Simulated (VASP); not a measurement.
Here is a VASP 6.6.1 calculation.

File POSCAR:

```
MnO
1.0
    0.0000000000      2.0386942538      2.0386942538
    2.0386942538      0.0000000000      2.0386942538
    2.0386942538      2.0386942538      0.0000000000
Mn O
1 1
Direct
    0.0000000000      0.0000000000      0.0000000000
    0.5000000000      0.5000000000      0.5000000000
```

File INCAR.step1:

```
  PREC = Accurate
  ENCUT = 520
  ISMEAR = -1
  SIGMA = 0.1
  LREAL = F
  LASPH = T
  NELM = 100
  NBANDS = 16
  GGA = PE
  ALGO = Normal
  EDIFF = 1E-4
  LWAVE = T
  LCHARG = F
```

Contents of INCAR.step2:

```
  PREC = Accurate
  ENCUT = 520
  EDIFF = 1E-7
  ISMEAR = -1
  SIGMA = 0.1
  LREAL = F
  LASPH = T
  NELM = 100
  ALGO = Normal
  ISIF = 2
  LWAVE = F
  LCHARG = T
  METAGGA = R2SCAN
  LMIXTAU = T
  LELF = T
  LVHAR = T
  NBANDS = 16
  ISTART = 1
```

Contents of KPOINTS:

```
regular mesh
0
Gamma
  14 14 14
```

Potentials or basis: VASP PAW PBE potentials, release 64 (Mn_pv, O).

Launch:

```sh
$ cat potpaw_PBE.64/Mn_pv/POTCAR potpaw_PBE.64/O/POTCAR > POTCAR
$ cp INCAR.step1 INCAR
$ mpirun -np 1 vasp_std > vasp.out
$ cp INCAR.step2 INCAR
$ mpirun -np 1 vasp_std > vasp.out
```

Estimate the pressure.

4.9 GPa.

Estimate the band gap on the k mesh.

zero (an odd number of electrons rules out a gap without spin polarisation).

Caveat: the cell stands under pressure; the PAW data sets were made with another functional, which shifts forces and pressure a little; an odd number of electrons without spin polarisation forces a metal; a magnetic or distorted state may lie lower; the run has no spin polarisation; semilocal functionals often make such compounds metallic where correlation or magnetic order opens a gap, which also shifts bond lengths. With open d or f shells a metallic result of r2SCAN can be an artefact of self-interaction; +U or a hybrid may open a gap.

Run time: the r2SCAN single point behind this (2 atoms in its input) took 2.3 min of wall time on one MPI rank of Intel Xeon 8259CL. The host was shared with other jobs, which can slow a run.
